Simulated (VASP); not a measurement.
Input of a VASP 6.6.1 run:

The input INCAR:

```
PREC = Accurate
ENCUT = 600
EDIFF = 1E-6
ISMEAR = 0
SIGMA = 0.15
LREAL = False
LASPH = True
NELM = 120
ALGO = Normal
ISIF = 2
LWAVE = False
LCHARG = True
GGA = PE
LELF = True
LVHAR = True
NBANDS = 31
GGA_COMPAT = False
```

Contents of KPOINTS:

```
regular mesh
0
Gamma
  3 3 3
```

File POSCAR:

```
Be3CdO4
1.0
    5.6030106602      0.0000000033      0.0000000000
   -2.8015053330      4.8523495677      0.0000000000
    0.0000000000      0.0000000000      2.5038848826
Be Cd O
3 1 4
Direct
    0.5120223452      0.4879776548      0.0000000000
    0.5120223452      0.0240446904      0.0000000000
    0.9759553096      0.4879776548      0.0000000000
    0.0000000000      0.0000000000      0.0000000000
    0.3333333333      0.6666666667      0.5000000000
    0.8084347653      0.1915652347      0.5000000000
    0.8084347653      0.6168695305      0.5000000000
    0.3831304695      0.1915652347      0.5000000000
```

Potentials or basis: VASP PAW PBE potentials, release 64 (Be, Cd, O).

Run with:

```console
$ cat potpaw_PBE.64/Be/POTCAR potpaw_PBE.64/Cd/POTCAR potpaw_PBE.64/O/POTCAR > POTCAR
$ mpirun -np 1 vasp_std > vasp.out
```

Task: What does it give for the largest force?

Result: 0.131 eV/Å.

Task: Predict the band gap on the k mesh.

Result: 0.81 eV.

Task: Estimate the pressure.

Result: 1.3 GPa.

Forces on the atoms (eV/Å):
```
Be  -0.009  0.005  0.000
Be   0.000 -0.010  0.000
Be   0.009  0.005  0.000
Cd   0.000  0.000  0.000
O    0.000  0.000  0.000
O   -0.114  0.066  0.000
O    0.000 -0.131  0.000
O    0.114  0.066  0.000
```

Caveat: the k points lie up to 0.84 Å⁻¹ apart, too coarse for converged energies, forces and pressures.

Cost: the PBE single point behind this (8 atoms in its input) took 19 s (wall time) on one MPI rank of Intel Xeon 8481C. The host was shared with other jobs.
